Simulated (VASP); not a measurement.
BaTe:

```xyz
2
Lattice="0.0000 3.5324 3.5324 3.6744 0.0000 3.5324 3.6744 3.5324 0.0000" Properties=species:S:1:pos:R:3 pbc="T T T"
Ba    0.0000    0.0000    0.0000
Te    3.6744    3.5324    3.5324
```

This cell differs from its parent crystal: uniaxial x strain +4.0%.

Base run:

```yaml
Program: VASP 6.6.1
Functional: HSE06
Potentials_or_basis: VASP PAW PBE potentials, release 64 (Ba_sv, Te)
Cutoff: 520 eV
k_mesh: 4 × 4 × 4
Occupations: gaussian, width 0.01 eV
Spin: no spin polarisation
```

Its results: band gap on the k mesh 2.36 eV (least direct gap 2.74 eV); pressure -1.0 GPa.

Task: The run is repeated on the same cell with these changes: functional from HSE06 to r2SCAN; k mesh from 4 × 4 × 4 to 6 × 6 × 6. What comes out?

Result: Band gap on the k mesh 1.98 eV (least direct gap 2.34 eV); pressure -0.7 GPa.

Several settings changed at once.

Caveats: the PAW data sets were made with another functional, which shifts forces and pressure a little; spin-orbit coupling is left out, which moves the levels of the heavy elements.

A k mesh can miss the band edges.

Wall-clock times with 2 atoms in the input: r2SCAN single point, 6.8 min; HSE06 single point, 40 min. They ran on one MPI rank of Intel Xeon 8259CL. Launch command: `mpirun -np 1 vasp_std > vasp.out`. Each time covers all that its run computed. The hosts were shared with other jobs.
